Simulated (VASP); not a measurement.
# Pt3Cl in VASP: relaxation of the atoms with PBE

Aim: the relaxation of the atoms of Pt3Cl with PBE.

Program: VASP 6.6.1. These are calculated values, not measurements. Logs are shortened: lines on timing, memory, paths and dates and some standing lists are left out, and cuts for length are marked.

## Step 1: The cell of the first run

The cell holds a slab with vacuum, 4 atoms: a = 2.807 Å, b = 2.807 Å, c = 19.351 Å, α = 90.00°, β = 90.00°, γ = 90.00°.

## Step 2: Relaxation of the atoms, PBE

INCAR

```
SYSTEM = Pt3Cl
PREC = Accurate
ENCUT = 450
EDIFF = 1E-7
ISMEAR = 0
SIGMA = 0.1
LREAL = .FALSE.
LASPH = .TRUE.
NELM = 120
ALGO = Normal
ISIF = 2
LWAVE = .FALSE.
LCHARG = .FALSE.
LDIPOL = .TRUE.
IDIPOL = 3
DIPOL = 0.5 0.5 0.357
GGA = PE
IBRION = 2
NSW = 50
EDIFFG = -0.025
GGA_COMPAT = .FALSE.
NELMIN = 4
NELMDL = -8
```

KPOINTS

```
Automatic mesh
0
G
  9 9 1
  0 0 0
```

POSCAR

```
Pt3Cl
1.0
    2.8071640675      0.0000000000      0.0000000000
    0.0000000000      2.8071640675      0.0000000000
    0.0000000000      0.0000000000     19.3513901305
Pt Cl
3 1
Selective dynamics
Direct
    0.5000000000      0.5000000000      0.2067034964  F F F
    0.0000000000      0.0000000000      0.3062505503  F F F
    0.5000000000      0.5000000000      0.4057274479  T T T
    0.6666666667      1.0000000000      0.5090546157  F F T
```

Potentials or basis: VASP PAW PBE potentials, release 64 (Pt, Cl).

Started as:

```console
$ cat potpaw_PBE.64/Pt/POTCAR potpaw_PBE.64/Cl/POTCAR > POTCAR
$ mpirun -np 1 vasp_std > vasp.out
```

OUTCAR:

```text
SYSTEM = Pt3Cl
   PREC = Accurate
   ENCUT = 450
   EDIFF = 1E-7
   ISMEAR = 0
   LREAL = .FALSE.
   LASPH = .TRUE.
   NELM = 120
   ISIF = 2
   GGA = PE
   IBRION = 2
   NSW = 50
   EDIFFG = -0.025
   NELMIN = 4
   NELMDL = -8

 ion  position               nearest neighbor table
   1  0.500  0.500  0.207-   2 2.77   2 2.77   2 2.77   2 2.77
   2  0.000  0.000  0.306-   3 2.77   3 2.77   3 2.77   3 2.77   1 2.77   1 2.77   1 2.77   1 2.77

   3  0.500  0.500  0.406-   4 2.49   4 2.49   2 2.77   2 2.77   2 2.77   2 2.77
   4  0.667  0.000  0.509-   3 2.49   3 2.49

  LATTYP: Found a simple tetragonal cell.
 ALAT       =     2.8071640675
 C/A-ratio  =     6.8935728961

  Lattice vectors:

 A1 = (   2.8071640675,   0.0000000000,   0.0000000000)
 A2 = (   0.0000000000,   2.8071640675,   0.0000000000)
 A3 = (   0.0000000000,   0.0000000000,  19.3513901305)

Analysis of symmetry for initial positions (statically):
=====================================================================
 Subroutine PRICEL returns:
 Original cell was already a primitive cell.

 Routine SETGRP: Setting up the symmetry group for a
 simple tetragonal supercell.

 Subroutine GETGRP returns: Found  2 space group operations
 (whereof  2 operations were pure point group operations)
 out of a pool of 16 trial point group operations.

The static configuration has the point symmetry C_1h.

Analysis of symmetry for dynamics (positions and initial velocities):
=====================================================================
 Subroutine PRICEL returns:
 Original cell was already a primitive cell.

 Routine SETGRP: Setting up the symmetry group for a
 simple tetragonal supercell.

 Subroutine GETGRP returns: Found  2 space group operations
 (whereof  2 operations were pure point group operations)
 out of a pool of 16 trial point group operations.

The dynamic configuration has the point symmetry C_1h.

Analysis of constrained symmetry for selective dynamics:
=====================================================================
 Subroutine PRICEL returns:
 Original cell was already a primitive cell.

 Routine SETGRP: Setting up the symmetry group for a
[... 155 lines left out ...]
  ---------------------------------------------------
  free energy    TOTEN  =       -18.55931256 eV

  energy without entropy =      -18.51694262  energy(sigma->0) =      -18.53812759

------------------------ aborting loop because EDIFF is reached ----------------------------------------

  FORCE on cell =-STRESS in cart. coord.  units (eV):
  Direction    XX          YY          ZZ          XY          YZ          ZX
  --------------------------------------------------------------------------------------
  -------------------------------------------------------------------------------------
  Total        1.6256764      1.5884886      0.7497716      0.0000000      0.0000000     -1.3699651
  in kB       17.0803566     16.6896381      7.8775616      0.0000000      0.0000000    -14.3936958
  external PRESSURE =      13.8825188 kB  Pullay stress =       0.0000000 kB
[... 95 lines left out ...]
  FREE ENERGIE OF THE ION-ELECTRON SYSTEM (eV)
  ---------------------------------------------------
  free  energy   TOTEN  =       -18.5702373380 eV

  energy  without entropy=      -18.5286556397  energy(sigma->0) =      -18.54944649

 dipolmoment           0.000000      0.000000      0.003254 electrons x Angstroem

[... ionic steps 4 to 19 ...]

--------------------------------------- Ionic step       20  -------------------------------------------

 number of electron      37.0000011 magnetization

------------------------ aborting loop because EDIFF is reached ----------------------------------------
[... 35 lines left out ...]
 number of electron      37.0000011 magnetization

------------------------ aborting loop because EDIFF is reached ----------------------------------------

 vacuum level on the upper side and lower side of the slab       (xc-potential included)        -0.286        -0.026

  FORCE on cell =-STRESS in cart. coord.  units (eV):
  Direction    XX          YY          ZZ          XY          YZ          ZX
  --------------------------------------------------------------------------------------
  -------------------------------------------------------------------------------------
  Total       -0.0640102      1.1269700      0.4604561      0.0000000      0.0000000      0.4015857
  in kB       -0.6725308     11.8406396      4.8378350      0.0000000      0.0000000      4.2193064
  external PRESSURE =       5.3353146 kB  Pullay stress =       0.0000000 kB
[... 25 lines left out ...]
--------------------------------------- Ionic step       22  -------------------------------------------

 number of electron      37.0000011 magnetization

 dipolmoment           0.000000      0.000000     -0.013219 electrons x Angstroem

 Free energy of the ion-electron system (eV)
  ---------------------------------------------------
  ext. energy  EPLUGINS =         0.00000000
  ---------------------------------------------------
  free energy    TOTEN  =       -18.62388159 eV

  energy without entropy =      -18.59180491  energy(sigma->0) =      -18.60784325

 E-fermi :   0.6470     XC(G=0):  -6.0551

 val. band max:        0.6386596889   @ k =  -0.1111   0.3333   0.0000
 cond. band min:       0.6491921854   @ k =   0.0000   0.2222   0.0000
 fundamental gap:      0.0105324965
 Fermi energy:         0.6469508067

 k-point     1 :       0.0000    0.0000    0.0000
  band No.  band energies     occupation
      1     -16.2962      2.00000
      2      -8.0404      2.00000
      3      -6.4568      2.00000
      4      -5.4622      2.00000
      5      -4.9854      2.00000
      6      -4.5906      2.00000
[... 589 lines left out ...]
     21       4.6415      0.00000
     22       5.4533      0.00000

 [... further k-points ...]

------------------------ aborting loop because EDIFF is reached ----------------------------------------

 vacuum level on the upper side and lower side of the slab       (xc-potential included)        -0.157         0.138

  FORCE on cell =-STRESS in cart. coord.  units (eV):
  Direction    XX          YY          ZZ          XY          YZ          ZX
  --------------------------------------------------------------------------------------
  -------------------------------------------------------------------------------------
  Total       -0.0191831      1.1676724      0.5080184      0.0000000      0.0000000      0.4103764
  in kB       -0.2015490     12.2682844      5.3375540      0.0000000      0.0000000      4.3116664
  external PRESSURE =       5.8014298 kB  Pullay stress =       0.0000000 kB
[... 19 lines left out ...]
  FREE ENERGIE OF THE ION-ELECTRON SYSTEM (eV)
  ---------------------------------------------------
  free  energy   TOTEN  =       -18.6238815894 eV

  energy  without entropy=      -18.5918049134  energy(sigma->0) =      -18.60784325

 reached required accuracy - stopping structural energy minimisation

 vacuum level on the upper side and lower side of the slab         5.993         6.297
```

OSZICAR:

```text
N       E                     dE             d eps       ncg     rms          rms(c)
DAV:   1     0.252230450606E+03    0.25223E+03   -0.15028E+04  1100   0.125E+03
DAV:   2    -0.129902426180E+01   -0.25353E+03   -0.24258E+03  1460   0.267E+02
DAV:   3    -0.194070037381E+02   -0.18108E+02   -0.17582E+02  1376   0.702E+01
[... 331 lines left out ...]
DAV:   7    -0.186238840571E+02    0.56300E-04   -0.22521E-04  1520   0.769E-02    0.232E-02
DAV:   8    -0.186238829640E+02    0.10931E-05   -0.18011E-05  1240   0.325E-02    0.169E-02
DAV:   9    -0.186238824538E+02    0.51021E-06   -0.13863E-06  1208   0.863E-03    0.125E-02
DAV:  10    -0.186238816879E+02    0.76588E-06   -0.16408E-06  1282   0.101E-02    0.456E-03
DAV:  11    -0.186238815894E+02    0.98451E-07   -0.25735E-07   868   0.319E-03
  22 F= -.18623882E+02 E0= -.18607843E+02  d E =-.590211E-04
```

Run time: 13 min. Hardware: 1 thread of Oxide Virtual Turin-like, shared host; peak memory 0.23 GiB.

Results:

* Free energy: -18.6239 eV
* Energy gained by relaxing: 16.1 meV/atom
* Ionic steps: 22
* Band gap on the k mesh: zero (an odd number of electrons rules out a gap without spin polarisation)

The path:
```csv
step,energy change (eV),largest force on free atoms (eV/Å),pressure (GPa)
1,0.0000,0.4652,1.39
2,-0.0080,0.2710,1.34
3,-0.0109,0.2233,1.31
4,-0.0155,0.2188,1.22
5,-0.0277,0.1985,0.98
6,-0.0445,0.1448,0.56
7,-0.0429,0.4056,-0.10
8,-0.0495,0.2284,0.21
9,-0.0542,0.1482,0.24
10,-0.0565,0.1877,0.30
11,-0.0593,0.1135,0.42
12,-0.0617,0.0506,0.64
13,-0.0618,0.0917,0.69
14,-0.0624,0.0619,0.81
15,-0.0624,0.0638,0.81
16,-0.0629,0.0607,0.78
17,-0.0642,0.0449,0.67
18,-0.0614,0.0839,0.40
19,-0.0645,0.0372,0.63
20,-0.0645,0.0326,0.60
21,-0.0640,0.1282,0.53
22,-0.0646,0.0073,0.58
```

Final structure:
```
Pt Cl
1.0
     2.80716    0.00000    0.00000
     0.00000    2.80716    0.00000
     0.00000    0.00000   19.35139
Pt Cl
3 1
Direct
  0.50000 0.50000 0.20670
  0.00000 0.00000 0.30625
  0.72895 0.50000 0.41468
  0.66667 0.00000 0.51784
```

Levels at points of the mesh, in eV from the Fermi level:
```csv
k point,band 17,band 18,band 19,band 20,band 21,band 22
"(0.00, 0.00, 0.00)",-0.46,-0.16,-0.09,0.07,0.62,1.02
```

Caveat: spin-orbit coupling is left out, which moves the levels of the heavy elements.
